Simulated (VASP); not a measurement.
# Bi2O (antifluorite type) (Fm-3m) in VASP: notebook

The runs below take Bi2O (antifluorite type) through single point, with PBE.

Program: VASP 6.6.1. These are calculated values, not measurements. Logs are shortened: lines on timing, memory, paths and dates and some standing lists are left out, and cuts for length are marked.

### 1 The cell of the first run

The structure is cubic, space group Fm-3m (No. 225). Conventional cell: a = 6.647 Å, b = 6.647 Å, c = 6.647 Å, α = 90.00°, β = 90.00°, γ = 90.00°. Within 3.8 Å of Bi (site symmetry -43m) lie 4 O at 2.88 Å and 6 Bi at 3.32 Å. O (site symmetry m-3m) has 8 Bi at 2.88 Å within 3.8 Å.

### 2 Single point, PBE

Input file INCAR:

```
SYSTEM = Bi2O
PREC = Accurate
ENCUT = 520
EDIFF = 1E-6
ISMEAR = -1
SIGMA = 0.06122561905347299
LREAL = .False.
LASPH = .True.
NELM = 80
ALGO = Normal
ISIF = 2
LWAVE = .False.
LCHARG = .False.
GGA = PE
NBANDS = 25
```

Input file KPOINTS:

```
regular mesh
0
Gamma
  15 15 15
  0 0 0
```

Input file POSCAR:

```
Bi2O
1.0
    0.0000000000      3.3235263256      3.3235263256
    3.3235263256      0.0000000000      3.3235263256
    3.3235263256      3.3235263256      0.0000000000
Bi O
2 1
Direct
    0.2500000000      0.2500000000      0.2500000000
    0.7500000000      0.7500000000      0.7500000000
    0.0000000000      0.0000000000      0.0000000000
```

Potentials or basis: VASP PAW PBE potentials, release 64 (Bi_d, O).

Command:

```sh
cat potpaw_PBE.64/Bi_d/POTCAR potpaw_PBE.64/O/POTCAR > POTCAR
mpirun -np 1 vasp_std > vasp.out
```

OUTCAR:

```text
SYSTEM = Bi2O
   PREC = Accurate
   ENCUT = 520
   EDIFF = 1E-6
   ISMEAR = -1
   LREAL = .False.
   LASPH = .True.
   NELM = 80
   ISIF = 2
   GGA = PE

 ion  position               nearest neighbor table
   1  0.250  0.250  0.250-   3 2.88   3 2.88   3 2.88   3 2.88   2 3.32   2 3.32   2 3.32   2 3.32
                             2 3.32   2 3.32
   2  0.750  0.750  0.750-   3 2.88   3 2.88   3 2.88   3 2.88   1 3.32   1 3.32   1 3.32   1 3.32
                             1 3.32   1 3.32
   3  0.000  0.000  0.000-   1 2.88   2 2.88   2 2.88   2 2.88   2 2.88   1 2.88   1 2.88   1 2.88

  LATTYP: Found a face centered cubic cell.
 ALAT       =     6.6470526512

  Lattice vectors:

 A1 = (   0.0000000000,   3.3235263256,   3.3235263256)
 A2 = (   3.3235263256,   0.0000000000,   3.3235263256)
 A3 = (   3.3235263256,   3.3235263256,   0.0000000000)

Analysis of symmetry for initial positions (statically):
=====================================================================
 Subroutine PRICEL returns:
 Original cell was already a primitive cell.

 Routine SETGRP: Setting up the symmetry group for a
 face centered cubic supercell.

 Subroutine GETGRP returns: Found 48 space group operations
 (whereof 48 operations were pure point group operations)
 out of a pool of 48 trial point group operations.

The static configuration has the point symmetry O_h .

Analysis of symmetry for dynamics (positions and initial velocities):
=====================================================================
 Subroutine PRICEL returns:
 Original cell was already a primitive cell.

 Routine SETGRP: Setting up the symmetry group for a
 face centered cubic supercell.

 Subroutine GETGRP returns: Found 48 space group operations
 (whereof 48 operations were pure point group operations)
 out of a pool of 48 trial point group operations.

The dynamic configuration has the point symmetry O_h .

 Subroutine INISYM returns: Found 48 space group operations
 (whereof 48 operations are pure point group operations),
 and found     1 'primitive' translations

----------------------------------------------------------------------------------------

                                     Primitive cell

  volume of cell :      73.4222

  direct lattice vectors                    reciprocal lattice vectors
     0.000000000  3.323526326  3.323526326    -0.150442618  0.150442618  0.150442618
     3.323526326  0.000000000  3.323526326     0.150442618 -0.150442618  0.150442618
     3.323526326  3.323526326  0.000000000     0.150442618  0.150442618 -0.150442618

  length of vectors
     4.700176005  4.700176005  4.700176005     0.260574257  0.260574257  0.260574257

  position of ions in fractional coordinates (direct lattice)
     0.250000000  0.250000000  0.250000000
     0.750000000  0.750000000  0.750000000
     0.000000000  0.000000000  0.000000000

  ion indices of the primitive-cell ions
   primitive index   ion index
                 1           1
                 2           2
                 3           3

----------------------------------------------------------------------------------------

 KPOINTS: regular mesh

Automatic generation of k-mesh.
 Grid dimensions read from file:
 generate k-points for:   15   15   15

 Generating k-lattice:

  Cartesian coordinates                     Fractional coordinates (reciprocal lattice)
    -0.010029508  0.010029508  0.010029508     0.066666667  0.000000000  0.000000000
     0.010029508 -0.010029508  0.010029508     0.000000000  0.066666667  0.000000000
     0.010029508  0.010029508 -0.010029508     0.000000000  0.000000000  0.066666667

  Length of vectors
     0.017371617  0.017371617  0.017371617

  Shift w.r.t. Gamma in fractional coordinates (k-lattice)
     0.000000000  0.000000000  0.000000000

 Subroutine IBZKPT returns following result:
 ===========================================

 Found    120 irreducible k-points:

 Following reciprocal coordinates:
            Coordinates               Weight
  0.000000  0.000000  0.000000      1.000000
  0.066667  0.000000  0.000000      8.000000
  0.133333  0.000000  0.000000      8.000000
  0.200000  0.000000  0.000000      8.000000
  0.266667  0.000000  0.000000      8.000000
  0.333333  0.000000  0.000000      8.000000
[... 16 lines left out ...]
  0.133333  0.133333  0.000000      6.000000
  0.200000  0.133333  0.000000     24.000000
 [... further k-points ...]
   k-points           NKPTS =    120   k-points in BZ     NKDIM =    120   number of bands    NBANDS=     25
   number of dos      NEDOS =    301   number of ions     NIONS =      3
   total plane-waves  NPLWV =  46656
   dimension x,y,z NGX =    36 NGY =   36 NGZ =   36
   dimension x,y,z NGXF=    72 NGYF=   72 NGZF=   72
   ions per type =               2   1
   NGX,Y,Z   is equivalent  to a cutoff of  12.73, 12.73, 12.73 a.u.
   NGXF,Y,Z  is equivalent  to a cutoff of  25.47, 25.47, 25.47 a.u.
 SYSTEM =  Bi2O
   PREC   = accura    normal or accurate (medium, high low for compatibility)
   ISTART =      0    job   : 0-new  1-cont  2-samecut
   ICHARG =      2    charge: 1-file 2-atom 10-const
   ISPIN  =      1    spin polarized calculation?
   LNONCOLLINEAR =      F non collinear calculations
   LSORBIT =      F    spin-orbit coupling
   LASPH  =      T    aspherical Exc in radial PAW
   ENCUT  =  520.0 eV  38.22 Ry    6.18 a.u.   8.74  8.74  8.74*2*pi/ulx,y,z
   NELM   =     80;   NELMIN=  2; NELMDL= -5     # of ELM steps
   EDIFF  = 0.1E-05   stopping-criterion for ELM
   LREAL  =      F    real-space projection
   EDIFFG = 0.1E-04   stopping-criterion for IOM
   NSW    =      0    number of steps for IOM
   IBRION =     -1    ionic relax: 0-MD 1-quasi-New 2-CG
   NFREE  =      0    steps in history (QN), initial steepest desc. (CG)
   ISIF   =      2    stress and relaxation
   ISYM   =      2    0-nonsym 1-usesym 2-fastsym
   POTIM  = 0.5000    time-step for ionic-motion
   TEBEG  =    0.0;   TEEND  =   0.0 temperature during run
   PSTRESS=    0.0 pullay stress
   NELECT =      36.0000    total number of electrons
   NUPDOWN=      -1.0000    fix difference up-down
   EMIN   =  10.00;   EMAX   =-10.00  energy-range for DOS
   EFERMI =   0.00;   METHOD = LEGACY
   ISMEAR =    -1;   SIGMA  =   0.06  broadening in eV -4-tet -1-fermi 0-gaus
   EFERMI_NEDOS =   21; number of points for ismear=-14 and -15
   IALGO  =     38    algorithm
   IMIX   =      4    mixing-type and parameters
     AMIX     =   0.40;   BMIX     =  1.00
     AMIX_MAG =   1.60;   BMIX_MAG =  1.00
  volume/ion in A,a.u.               =      24.47       165.16
  Fermi-wavevector in a.u.,A,eV,Ry     =   1.290922  2.439488 22.673818  1.666479
  Thomas-Fermi vector in A             =   2.422723
   LORBIT       =      0    0 simple, 1 ext, 2 COOP (PROOUT), +10 PAW based schemes
   GGA     = PE    functional components
   LHFCALC =     F    Hartree Fock is set to
   AEXX    =    0.0000 exact exchange contribution
   IVDW    =     0    specifies the selected vdW correction
   LEPSILON=     F    determine dielectric tensor
   LRPA    =     F    only Hartree local field effects (RPA)
 non-spin polarized calculation
  energy-cutoff  :      520.00
  volume of cell :       73.42
 maximum number of plane-waves:      1996
   NGX = 17   NGY = 17   NGZ = 17

 number of electron      36.0000008 magnetization

 Free energy of the ion-electron system (eV)
  ---------------------------------------------------
  ext. energy  EPLUGINS =         0.00000000
  ---------------------------------------------------
  free energy    TOTEN  =       -12.28105326 eV

  energy without entropy =      -12.25011617  energy(sigma->0) =      -12.26558472

 E-fermi :   6.5212     XC(G=0): -10.1379

 val. band max:        6.5150437478   @ k =   0.4000   0.2667   0.0667
 cond. band min:       6.5246283979   @ k =   0.4667   0.2000   0.0000
 fundamental gap:      0.0095846501
 Fermi energy:         6.5212202955

 k-point     1 :       0.0000    0.0000    0.0000
  band No.  band energies     occupation
      1     -16.6339      2.00000
      2     -16.6339      2.00000
      3     -16.5018      2.00000
      4     -16.5018      2.00000
      5     -16.5018      2.00000
      6     -16.3619      2.00000
[... 17 lines left out ...]
     24      13.9611      0.00000
     25      13.9611      0.00000

 k-point     2 :       0.0667    0.0000    0.0000
  band No.  band energies     occupation
      1     -16.6301      2.00000
      2     -16.6301      2.00000
      3     -16.5007      2.00000
      4     -16.5002      2.00000
      5     -16.5002      2.00000
      6     -16.3633      2.00000
[... 17 lines left out ...]
     24      14.1417      0.00000
     25      14.1417      0.00000

 k-point     3 :       0.1333    0.0000    0.0000
  band No.  band energies     occupation
      1     -16.6190      2.00000
      2     -16.6190      2.00000
      3     -16.4972      2.00000
      4     -16.4952      2.00000
      5     -16.4952      2.00000
      6     -16.3678      2.00000
[... 17 lines left out ...]
     24      14.5383      0.00000
     25      14.5383      0.00000

 k-point     4 :       0.2000    0.0000    0.0000
  band No.  band energies     occupation
      1     -16.6010      2.00000
      2     -16.6010      2.00000
      3     -16.4911      2.00000
      4     -16.4873      2.00000
      5     -16.4873      2.00000
      6     -16.3751      2.00000
[... 17 lines left out ...]
     24      14.8183      0.00000
     25      14.8183      0.00000

 k-point     5 :       0.2667    0.0000    0.0000
  band No.  band energies     occupation
      1     -16.5769      2.00000
      2     -16.5769      2.00000
      3     -16.4826      2.00000
      4     -16.4767      2.00000
      5     -16.4767      2.00000
      6     -16.3851      2.00000
[... 17 lines left out ...]
     24      15.0031      0.00000
     25      15.0031      0.00000

 k-point     6 :       0.3333    0.0000    0.0000
  band No.  band energies     occupation
      1     -16.5476      2.00000
      2     -16.5476      2.00000
      3     -16.4717      2.00000
      4     -16.4642      2.00000
      5     -16.4642      2.00000
      6     -16.3976      2.00000
[... 17 lines left out ...]
     24      15.1810      0.00000
     25      15.1810      0.00000
[... 393 lines left out ...]
 k-point    21 :      -0.1333    0.0667    0.0000
  band No.  band energies     occupation
      1     -16.6196      2.00000
      2     -16.6019      2.00000
      3     -16.4968      2.00000
      4     -16.4940      2.00000
      5     -16.4868      2.00000
      6     -16.3748      2.00000
[... 17 lines left out ...]
     24      14.6815      0.00000
     25      14.6820      0.00000

 k-point    22 :      -0.0667    0.0667    0.0000
  band No.  band energies     occupation
      1     -16.6285      2.00000
      2     -16.6194      2.00000
      3     -16.5000      2.00000
      4     -16.4987      2.00000
      5     -16.4949      2.00000
      6     -16.3677      2.00000
[... 17 lines left out ...]
     24      14.3581      0.00000
     25      14.4739      0.00000

 k-point    23 :       0.1333    0.1333    0.0000
  band No.  band energies     occupation
      1     -16.6321      2.00000
      2     -16.5978      2.00000
      3     -16.5057      2.00000
      4     -16.4885      2.00000
      5     -16.4885      2.00000
      6     -16.3729      2.00000
[... 17 lines left out ...]
     24      14.1367      0.00000
     25      14.5241      0.00000

 k-point    24 :       0.2000    0.1333    0.0000
  band No.  band energies     occupation
      1     -16.6276      2.00000
      2     -16.5780      2.00000
      3     -16.5058      2.00000
      4     -16.4811      2.00000
      5     -16.4809      2.00000
      6     -16.3794      2.00000
[... 17 lines left out ...]
     24      14.4293      0.00000
     25      14.6643      0.00000

 [... further k-points ...]
[... 5 lines left out ...]
  --------------------------------------------------------------------------------------
  -------------------------------------------------------------------------------------
  Total       -1.6445055     -1.6445055     -1.6445055      0.0000000     -0.0000000      0.0000000
  in kB      -35.8854619    -35.8854619    -35.8854619      0.0000000     -0.0000000      0.0000000
  external PRESSURE =     -35.8854619 kB  Pullay stress =       0.0000000 kB

 VOLUME and BASIS-vectors are now :
 -----------------------------------------------------------------------------
  energy-cutoff  :      520.00
  volume of cell :       73.42
      direct lattice vectors                 reciprocal lattice vectors
     0.000000000  3.323526326  3.323526326    -0.150442618  0.150442618  0.150442618
     3.323526326  0.000000000  3.323526326     0.150442618 -0.150442618  0.150442618
     3.323526326  3.323526326  0.000000000     0.150442618  0.150442618 -0.150442618

 POSITION                                       TOTAL-FORCE (eV/Angst)
 -----------------------------------------------------------------------------------
      1.66176      1.66176      1.66176         0.000000      0.000000      0.000000
      4.98529      4.98529      4.98529        -0.000000     -0.000000     -0.000000
      0.00000      0.00000      0.00000        -0.000000      0.000000      0.000000
 -----------------------------------------------------------------------------------
    total drift:                                0.000000      0.000000      0.000000

  FREE ENERGIE OF THE ION-ELECTRON SYSTEM (eV)
  ---------------------------------------------------
  free  energy   TOTEN  =       -12.2810532645 eV

  energy  without entropy=      -12.2501161708  energy(sigma->0) =      -12.26558472
```

Wall time 4.9 min (1 thread of Oxide Virtual Turin-like, shared host); peak memory 0.3 GiB.

What came out:

```yaml
Free_energy: -12.2811 eV
Pressure: -3.6 GPa
Band_gap_on_the_k_mesh: zero (bands 18 and 19 overlap by 1.75 eV)
```

Levels at points of the mesh, in eV from the Fermi level:
```tsv
k point	band 15	band 16	band 17	band 18	band 19	band 20	band 21	band 22
(0.00, 0.00, 0.00)	-2.71	-2.71	-1.39	-1.39	-1.39	3.37	3.37	3.37
```

Caveat: the cell stands under tension; spin-orbit coupling is left out, which moves the levels of the heavy elements.

### 3 Single point, PBE

Input file INCAR:

```
ALGO = Fast ; EDIFF = 1E-6
ENCUT = 520 ; GGA = PE
ISIF = 2 ; ISMEAR = -1
LASPH = True ; LCHARG = False
LREAL = False ; LWAVE = False
NBANDS = 25 ; NELM = 60
PREC = Accurate ; SIGMA = 0.06122561905347299
```

Input file KPOINTS:

```
k-points
0
Gamma
  15 15 15
```

POSCAR is that of step 2.

Potentials or basis: VASP PAW PBE potentials, release 64 (Bi_d, O).

Command:

```sh
cat potpaw_PBE.64/Bi_d/POTCAR potpaw_PBE.64/O/POTCAR > POTCAR
mpirun -np 1 vasp_std > vasp.out
```

Wall time 3.6 min (1 thread of Oxide Virtual Turin-like, shared host); peak memory 0.3 GiB.

It converged, with:

```yaml
Free_energy: -12.2811 eV
Pressure: -3.6 GPa
Band_gap_on_the_k_mesh: zero (bands 18 and 19 overlap by 1.75 eV)
```

Levels at points of the mesh, in eV from the Fermi level:
```
           k point  band 14  band 15  band 16  band 17  band 18  band 19  band 20  band 21  band 22  band 23
(0.00, 0.00, 0.00)    -2.71    -2.71    -2.71    -1.39    -1.39    -1.39     3.37     3.37     3.37     6.02
```

Caveat: the cell stands under tension; spin-orbit coupling is left out, which moves the levels of the heavy elements.

(Continued in part 2 of 2.)
